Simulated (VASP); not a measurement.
# SnO (Pmn2_1) in VASP: a series of runs

SnO is run at these levels: PBEsol; tasks: single point.

Program: VASP 6.6.1. These are calculated values, not measurements. Logs are shortened: lines on timing, memory, paths and dates and some standing lists are left out, and cuts for length are marked.

## 1. The cell of the first run

The structure is orthorhombic, space group Pmn2_1 (No. 31). The conventional cell has a = 3.564 Å, b = 6.133 Å, c = 3.894 Å, α = 90.00°, β = 90.00°, γ = 90.00°. Within 3.0 Å of Sn (site symmetry m) lie 3 O at 2.26 to 2.27 Å. O (site symmetry m) has 3 Sn at 2.26 to 2.27 Å and 4 O at 2.99 Å within 3.0 Å.

## 2. Single point, PBEsol (strain +0.0750 x Voigt [1, 1, 0, 0, 0, 0])

Input file INCAR:

```
PREC = Accurate
ENCUT = 520
EDIFF = 1E-6
ISMEAR = 0
SIGMA = 0.05
LREAL = False
LASPH = True
NELM = 80
ALGO = Normal
ISIF = 2
LWAVE = False
LCHARG = True
GGA = PS
LELF = True
LVHAR = True
NBANDS = 28
```

Input file KPOINTS:

```
regular mesh
0
Gamma
  8 6 8
```

Input file POSCAR:

```
SnO
1.0
    3.5642766451      0.0000000000      0.0000000000
    0.0000000000      6.1328590783      0.0000000000
    0.0000000000      0.0000000000      3.8941648049
Sn O
2 2
Direct
    0.0000000000      0.2337892808      0.5261742991
    0.5000000000      0.7662107192      0.0261742991
    0.0000000000      0.8853564082      0.7238267009
    0.5000000000      0.1146435918      0.2238267009
```

Potentials or basis: VASP PAW PBE potentials, release 64 (Sn_d, O).

Started as:

```
$ cat potpaw_PBE.64/Sn_d/POTCAR potpaw_PBE.64/O/POTCAR > POTCAR
$ mpirun -np 1 vasp_std > vasp.out
```

OUTCAR:

```text
PREC = Accurate
   ENCUT = 520
   EDIFF = 1E-6
   ISMEAR = 0
   LREAL = False
   LASPH = True
   NELM = 80
   ISIF = 2
   GGA = PS

 ion  position               nearest neighbor table
   1  0.000  0.234  0.526-   4 2.26   4 2.26   3 2.27
   2  0.500  0.766  0.026-   3 2.26   3 2.26   4 2.27
   3  0.000  0.885  0.724-   2 2.26   2 2.26   1 2.27
   4  0.500  0.115  0.224-   1 2.26   1 2.26   2 2.27

  LATTYP: Found a simple orthorhombic cell.
 ALAT       =     3.5642766451
 B/A-ratio  =     1.0925540278
 C/A-ratio  =     1.7206462037

  Lattice vectors:

 A1 = (  -3.5642766451,   0.0000000000,   0.0000000000)
 A2 = (   0.0000000000,   0.0000000000,   3.8941648049)
 A3 = (   0.0000000000,   6.1328590783,   0.0000000000)

Analysis of symmetry for initial positions (statically):
=====================================================================
 Subroutine PRICEL returns:
 Original cell was already a primitive cell.

 Routine SETGRP: Setting up the symmetry group for a
 simple orthorhombic supercell.

 Subroutine GETGRP returns: Found  4 space group operations
 (whereof  2 operations were pure point group operations)
 out of a pool of  8 trial point group operations.

The static configuration has the point symmetry C_1h.
 The point group associated with its full space group is C_2v.

Analysis of symmetry for dynamics (positions and initial velocities):
=====================================================================
 Subroutine PRICEL returns:
 Original cell was already a primitive cell.

 Routine SETGRP: Setting up the symmetry group for a
 simple orthorhombic supercell.

 Subroutine GETGRP returns: Found  4 space group operations
 (whereof  2 operations were pure point group operations)
 out of a pool of  8 trial point group operations.

The dynamic configuration has the point symmetry C_1h.
 The point group associated with its full space group is C_2v.

 Subroutine INISYM returns: Found  4 space group operations
 (whereof  2 operations are pure point group operations),
 and found     1 'primitive' translations

----------------------------------------------------------------------------------------

                                     Primitive cell

  volume of cell :      85.1234

  direct lattice vectors                    reciprocal lattice vectors
     3.564276645  0.000000000  0.000000000     0.280561836  0.000000000  0.000000000
     0.000000000  6.132859078  0.000000000     0.000000000  0.163056086  0.000000000
     0.000000000  0.000000000  3.894164805     0.000000000  0.000000000  0.256794473

  length of vectors
     3.564276645  6.132859078  3.894164805     0.280561836  0.163056086  0.256794473

  position of ions in fractional coordinates (direct lattice)
     0.000000000  0.233789281  0.526174299
     0.500000000  0.766210719  0.026174299
     0.000000000  0.885356408  0.723826701
     0.500000000  0.114643592  0.223826701

  ion indices of the primitive-cell ions
   primitive index   ion index
                 1           1
                 2           2
                 3           3
                 4           4

----------------------------------------------------------------------------------------

 KPOINTS: regular mesh

Automatic generation of k-mesh.
 Grid dimensions read from file:
 generate k-points for:    8    6    8

 Generating k-lattice:

  Cartesian coordinates                     Fractional coordinates (reciprocal lattice)
     0.035070230  0.000000000  0.000000000     0.125000000  0.000000000  0.000000000
     0.000000000  0.027176014  0.000000000     0.000000000  0.166666667  0.000000000
     0.000000000  0.000000000  0.032099309     0.000000000  0.000000000  0.125000000

  Length of vectors
     0.035070230  0.027176014  0.032099309

  Shift w.r.t. Gamma in fractional coordinates (k-lattice)
     0.000000000  0.000000000  0.000000000

 Subroutine IBZKPT returns following result:
 ===========================================

 Found    100 irreducible k-points:

 Following reciprocal coordinates:
            Coordinates               Weight
  0.000000  0.000000  0.000000      1.000000
  0.125000  0.000000  0.000000      2.000000
  0.250000  0.000000  0.000000      2.000000
  0.375000  0.000000  0.000000      2.000000
  0.500000  0.000000  0.000000      1.000000
  0.000000  0.166667  0.000000      2.000000
[... 16 lines left out ...]
  0.250000  0.000000  0.125000      4.000000
  0.375000  0.000000  0.125000      4.000000
 [... further k-points ...]
   k-points           NKPTS =    100   k-points in BZ     NKDIM =    100   number of bands    NBANDS=     28
   number of dos      NEDOS =    301   number of ions     NIONS =      4
   total plane-waves  NPLWV =  40320
   dimension x,y,z NGX =    28 NGY =   48 NGZ =   30
   dimension x,y,z NGXF=    56 NGYF=   96 NGZF=   60
   ions per type =               2   2
   NGX,Y,Z   is equivalent  to a cutoff of  13.06, 13.01, 12.81 a.u.
   NGXF,Y,Z  is equivalent  to a cutoff of  26.12, 26.02, 25.61 a.u.
 SYSTEM =  unknown system
   PREC   = accura    normal or accurate (medium, high low for compatibility)
   ISTART =      0    job   : 0-new  1-cont  2-samecut
   ICHARG =      2    charge: 1-file 2-atom 10-const
   ISPIN  =      1    spin polarized calculation?
   LNONCOLLINEAR =      F non collinear calculations
   LSORBIT =      F    spin-orbit coupling
   LASPH  =      T    aspherical Exc in radial PAW
   ENCUT  =  520.0 eV  38.22 Ry    6.18 a.u.   6.63 11.40  7.24*2*pi/ulx,y,z
   NELM   =     80;   NELMIN=  2; NELMDL= -5     # of ELM steps
   EDIFF  = 0.1E-05   stopping-criterion for ELM
   LREAL  =      F    real-space projection
   EDIFFG = 0.1E-04   stopping-criterion for IOM
   NSW    =      0    number of steps for IOM
   IBRION =     -1    ionic relax: 0-MD 1-quasi-New 2-CG
   NFREE  =      0    steps in history (QN), initial steepest desc. (CG)
   ISIF   =      2    stress and relaxation
   ISYM   =      2    0-nonsym 1-usesym 2-fastsym
   POTIM  = 0.5000    time-step for ionic-motion
   TEBEG  =    0.0;   TEEND  =   0.0 temperature during run
   PSTRESS=    0.0 pullay stress
   NELECT =      40.0000    total number of electrons
   NUPDOWN=      -1.0000    fix difference up-down
   EMIN   =  10.00;   EMAX   =-10.00  energy-range for DOS
   EFERMI =   0.00;   METHOD = LEGACY
   ISMEAR =     0;   SIGMA  =   0.05  broadening in eV -4-tet -1-fermi 0-gaus
   EFERMI_NEDOS =   21; number of points for ismear=-14 and -15
   IALGO  =     38    algorithm
   IMIX   =      4    mixing-type and parameters
     AMIX     =   0.40;   BMIX     =  1.00
     AMIX_MAG =   1.60;   BMIX_MAG =  1.00
  volume/ion in A,a.u.               =      21.28       143.61
  Fermi-wavevector in a.u.,A,eV,Ry     =   1.272756  2.405161 22.040195  1.619909
  Thomas-Fermi vector in A             =   2.405617
   LORBIT       =      0    0 simple, 1 ext, 2 COOP (PROOUT), +10 PAW based schemes
   GGA     = PS    functional components
   LHFCALC =     F    Hartree Fock is set to
   AEXX    =    0.0000 exact exchange contribution
   IVDW    =     0    specifies the selected vdW correction
   LEPSILON=     F    determine dielectric tensor
   LRPA    =     F    only Hartree local field effects (RPA)
 non-spin polarized calculation
 Gauss-broadening in eV      SIGMA  =   0.05
  energy-cutoff  :      520.00
  volume of cell :       85.12
 maximum number of plane-waves:      2318
 NGX is ok and might be reduce to    28

 number of electron      40.0000017 magnetization

 Free energy of the ion-electron system (eV)
  ---------------------------------------------------
  ext. energy  EPLUGINS =         0.00000000
  ---------------------------------------------------
  free energy    TOTEN  =       -23.37808976 eV

  energy without entropy =      -23.37808976  energy(sigma->0) =      -23.37808976

 E-fermi :   4.3023     XC(G=0):  -9.5567

 val. band max:        4.0076669077   @ k =   0.0000   0.0000   0.0000
 cond. band min:       5.3765563260   @ k =   0.0000   0.5000   0.3750
 fundamental gap:      1.3688894182
 Fermi energy:         4.3022659454

 k-point     1 :       0.0000    0.0000    0.0000
  band No.  band energies     occupation
      1     -16.7939      2.00000
      2     -16.6722      2.00000
      3     -16.6392      2.00000
      4     -16.6025      2.00000
      5     -16.5884      2.00000
      6     -16.5655      2.00000
[... 20 lines left out ...]
     27      12.6358      0.00000
     28      13.3914      0.00000

 k-point     2 :       0.1250    0.0000    0.0000
  band No.  band energies     occupation
      1     -16.7877      2.00000
      2     -16.6648      2.00000
      3     -16.6373      2.00000
      4     -16.6147      2.00000
      5     -16.5914      2.00000
      6     -16.5655      2.00000
[... 20 lines left out ...]
     27      12.6813      0.00000
     28      13.9644      0.00000

 k-point     3 :       0.2500    0.0000    0.0000
  band No.  band energies     occupation
      1     -16.7792      2.00000
      2     -16.6786      2.00000
      3     -16.6295      2.00000
      4     -16.6224      2.00000
      5     -16.5947      2.00000
      6     -16.5673      2.00000
[... 20 lines left out ...]
     27      12.7503      0.00000
     28      13.9187      0.00000

 k-point     4 :       0.3750    0.0000    0.0000
  band No.  band energies     occupation
      1     -16.7762      2.00000
      2     -16.7271      2.00000
      3     -16.6171      2.00000
      4     -16.6112      2.00000
      5     -16.5927      2.00000
      6     -16.5749      2.00000
[... 578 lines left out ...]
     27      12.8360      0.00000
     28      14.6185      0.00000

 k-point    23 :       0.2500    0.0000    0.1250
  band No.  band energies     occupation
      1     -16.7788      2.00000
      2     -16.6857      2.00000
      3     -16.6249      2.00000
      4     -16.6201      2.00000
      5     -16.5958      2.00000
      6     -16.5723      2.00000
[... 20 lines left out ...]
     27      12.9936      0.00000
     28      14.4852      0.00000

 k-point    24 :       0.3750    0.0000    0.1250
  band No.  band energies     occupation
      1     -16.7792      2.00000
      2     -16.7343      2.00000
      3     -16.6128      2.00000
      4     -16.6076      2.00000
      5     -16.5940      2.00000
      6     -16.5798      2.00000
[... 20 lines left out ...]
     27      13.3188      0.00000
     28      14.4563      0.00000

 [... further k-points ...]

------------------------ aborting loop because EDIFF is reached ----------------------------------------

  FORCE on cell =-STRESS in cart. coord.  units (eV):
  Direction    XX          YY          ZZ          XY          YZ          ZX
  --------------------------------------------------------------------------------------
  -------------------------------------------------------------------------------------
  Total       -6.4006320     -6.0437696     -3.6338696      0.0000000      0.0000000      0.0000000
  in kB     -120.4716130   -113.7548078    -68.3960785      0.0000000      0.0000000      0.0000000
  external PRESSURE =    -100.8741665 kB  Pullay stress =       0.0000000 kB

 VOLUME and BASIS-vectors are now :
 -----------------------------------------------------------------------------
  energy-cutoff  :      520.00
  volume of cell :       85.12
      direct lattice vectors                 reciprocal lattice vectors
     3.564276645  0.000000000  0.000000000     0.280561836  0.000000000  0.000000000
     0.000000000  6.132859078  0.000000000     0.000000000  0.163056086  0.000000000
     0.000000000  0.000000000  3.894164805     0.000000000  0.000000000  0.256794473

 POSITION                                       TOTAL-FORCE (eV/Angst)
 -----------------------------------------------------------------------------------
      0.00000      1.43380      2.04901         0.000000     -1.812515     -0.401508
      1.78214      4.69906      0.10193         0.000000      1.812515     -0.401508
      0.00000      5.42977      2.81870         0.000000      0.155655      0.401508
      1.78214      0.70309      0.87162         0.000000     -0.155655      0.401508
 -----------------------------------------------------------------------------------
    total drift:                                0.000000      0.000000      0.000218

  FREE ENERGIE OF THE ION-ELECTRON SYSTEM (eV)
  ---------------------------------------------------
  free  energy   TOTEN  =       -23.3780897565 eV

  energy  without entropy=      -23.3780897565  energy(sigma->0) =      -23.37808976
```

It took 78 s on 1 thread of AMD EPYC 9R45 (Zen 5), shared host; peak memory 0.29 GiB.

What came out:

- Free energy: -23.3781 eV
- Pressure: -10.1 GPa
- Largest force: 1.856 eV/Å
- Band gap on the k mesh: 1.37 eV (least direct gap 2.18 eV)

Forces on the atoms (eV/Å):
```
Sn   0.000 -1.813 -0.402
Sn   0.000  1.813 -0.402
O    0.000  0.156  0.402
O    0.000 -0.156  0.402
```

Caveat: the cell differs from its parent crystal (strain +0.0750 x Voigt [1, 1, 0, 0, 0, 0]); the stress differs along the axes, from -12 to -7 GPa; the PAW data sets were made with another functional, which shifts forces and pressure a little; spin-orbit coupling is left out, which moves the levels of the heavy elements. A k mesh can miss the band edges.

## 3. Single point, PBEsol (strain +0.1125 x Voigt [1, 1, 0, 0, 0, 0])

Input file INCAR:

```
SYSTEM = SnO
PREC = Accurate
ENCUT = 520
EDIFF = 1E-7
ISMEAR = 0
SIGMA = 0.05
LREAL = .False.
LASPH = .True.
NELM = 80
ALGO = Normal
ISIF = 2
LWAVE = .False.
LCHARG = .False.
GGA = PS
NBANDS = 28
```

Input file KPOINTS:

```
Automatic mesh
0
Gamma
  8 6 8
  0 0 0
```

Changes to POSCAR since step 2:

```diff
@@ -2,4 +2,4 @@
 1.0
-    3.5642766451      0.0000000000      0.0000000000
-    0.0000000000      6.1328590783      0.0000000000
+    3.6886118769      0.0000000000      0.0000000000
+    0.0000000000      6.3467960229      0.0000000000
     0.0000000000      0.0000000000      3.8941648049
```

Potentials or basis: VASP PAW PBE potentials, release 64 (Sn_d, O).

Started as:

```
$ cat potpaw_PBE.64/Sn_d/POTCAR potpaw_PBE.64/O/POTCAR > POTCAR
$ mpirun -np 1 vasp_std > vasp.out
```

It took 98 s on 1 thread of AMD EPYC 9R45 (Zen 5), shared host; peak memory 0.3 GiB.

The run converged. Its results:

* Free energy: -22.8736 eV
* Pressure: -12.8 GPa
* Largest force: 2.495 eV/Å
* Band gap on the k mesh: 1.35 eV (least direct gap 2.04 eV)

Forces on the atoms (eV/Å):
```
Sn   0.000 -2.437 -0.536
Sn   0.000  2.437 -0.536
O    0.000  0.141  0.536
O    0.000 -0.141  0.536
```

Stress tensor (GPa, compression positive):
```
-15.66   0.00   0.00
  0.00 -14.44   0.00
  0.00   0.00  -8.27
```

Levels at points of the mesh, in eV from the valence-band top:
| k point | band 17 | band 18 | band 19 | band 20 | band 21 | band 22 | band 23 | band 24 |
| --- | --- | --- | --- | --- | --- | --- | --- | --- |
| (0.00, 0.00, 0.00) | -2.22 | -1.82 | -1.09 | 0.00 | 2.59 | 3.62 | 5.61 | 5.62 |
| (0.50, 0.00, 0.00) | -1.50 | -1.50 | -1.03 | -1.03 | 2.60 | 2.60 | 4.85 | 4.85 |
| (0.00, 0.50, 0.00) | -2.55 | -1.85 | -0.93 | -0.90 | 3.06 | 4.42 | 4.43 | 5.01 |
| (0.50, 0.50, 0.00) | -1.48 | -1.48 | -1.04 | -1.04 | 1.88 | 1.88 | 5.73 | 5.73 |
| (0.00, 0.00, 0.50) | -2.27 | -2.27 | -0.86 | -0.86 | 1.81 | 1.81 | 4.76 | 4.76 |
| (0.50, 0.00, 0.50) | -2.76 | -2.76 | -0.98 | -0.98 | 2.20 | 2.20 | 4.14 | 4.14 |
| (0.00, 0.50, 0.50) | -2.12 | -2.12 | -1.05 | -1.05 | 1.58 | 1.58 | 4.90 | 4.90 |
| (0.50, 0.50, 0.50) | -2.85 | -2.85 | -0.54 | -0.54 | 2.47 | 2.47 | 3.60 | 3.60 |

Caveat: the cell differs from its parent crystal (strain +0.1125 x Voigt [1, 1, 0, 0, 0, 0]); the stress differs along the axes, from -16 to -8 GPa; the PAW data sets were made with another functional, which shifts forces and pressure a little; spin-orbit coupling is left out, which moves the levels of the heavy elements.

## 4. Single point, PBEsol (strain +0.1312 x Voigt [1, 1, 0, 0, 0, 0])

Input file INCAR:

```
SYSTEM = SnO
ALGO = Normal ; EDIFF = 1E-7
ENCUT = 520 ; GGA = PS
ISIF = 2 ; ISMEAR = 0
LASPH = .True. ; LCHARG = .False.
LREAL = .False. ; LWAVE = .False.
NBANDS = 28 ; NELM = 80
PREC = Accurate ; SIGMA = 0.05
```

Input file KPOINTS:

```
k-points
0
Gamma
  8 6 8
  0 0 0
```

Changes to POSCAR since step 3:

```diff
@@ -2,4 +2,4 @@
 1.0
-    3.6886118769      0.0000000000      0.0000000000
-    0.0000000000      6.3467960229      0.0000000000
+    3.7506137125      0.0000000000      0.0000000000
+    0.0000000000      6.4534792459      0.0000000000
     0.0000000000      0.0000000000      3.8941648049
```

Started as:

```
$ cat potpaw_PBE.64/Sn_d/POTCAR potpaw_PBE.64/O/POTCAR > POTCAR
$ mpirun -np 1 vasp_std > vasp.out
```

Wall time 2 min (1 thread of AMD EPYC 9R45 (Zen 5), shared host); peak memory 0.3 GiB.

It converged, with:

- Free energy: -22.5735 eV
- Pressure: -13.7 GPa
- Largest force: 2.747 eV/Å
- Band gap on the k mesh: 1.33 eV (least direct gap 1.96 eV)

Forces on the atoms (eV/Å):
```
Sn   0.000 -2.684 -0.587
Sn   0.000  2.684 -0.587
O    0.000  0.121  0.587
O    0.000 -0.121  0.587
```

Stress tensor (GPa, compression positive):
```
-17.02   0.00   0.00
  0.00 -15.48   0.00
  0.00   0.00  -8.67
```

Levels at points of the mesh, in eV from the valence-band top:
| k point | band 16 | band 17 | band 18 | band 19 | band 20 | band 21 | band 22 | band 23 | band 24 | band 25 |
| --- | --- | --- | --- | --- | --- | --- | --- | --- | --- | --- |
| (0.00, 0.00, 0.00) | -2.87 | -1.99 | -1.69 | -0.93 | 0.00 | 2.50 | 3.68 | 5.46 | 5.53 | 6.18 |
| (0.50, 0.00, 0.00) | -2.82 | -1.33 | -1.33 | -0.96 | -0.96 | 2.60 | 2.60 | 4.71 | 4.71 | 6.09 |
| (0.00, 0.50, 0.00) | -2.84 | -2.31 | -1.72 | -0.79 | -0.79 | 2.95 | 4.40 | 4.42 | 4.90 | 5.52 |
| (0.50, 0.50, 0.00) | -2.53 | -1.29 | -1.29 | -1.01 | -1.01 | 1.88 | 1.88 | 5.61 | 5.61 | 6.28 |
| (0.00, 0.00, 0.50) | -2.44 | -2.12 | -2.12 | -0.78 | -0.78 | 1.73 | 1.73 | 4.64 | 4.64 | 6.23 |
| (0.50, 0.00, 0.50) | -2.73 | -2.64 | -2.64 | -0.91 | -0.91 | 2.18 | 2.18 | 4.07 | 4.07 | 5.66 |
| (0.00, 0.50, 0.50) | -2.12 | -1.99 | -1.99 | -0.98 | -0.98 | 1.53 | 1.53 | 4.75 | 4.75 | 6.17 |
| (0.50, 0.50, 0.50) | -2.86 | -2.71 | -2.71 | -0.53 | -0.53 | 2.45 | 2.45 | 3.54 | 3.54 | 5.24 |

Caveat: the cell differs from its parent crystal (strain +0.1312 x Voigt [1, 1, 0, 0, 0, 0]); the stress differs along the axes, from -17 to -9 GPa; the PAW data sets were made with another functional, which shifts forces and pressure a little; spin-orbit coupling is left out, which moves the levels of the heavy elements. A k mesh can miss the band edges.

(Part 1 of 2 ends here.)
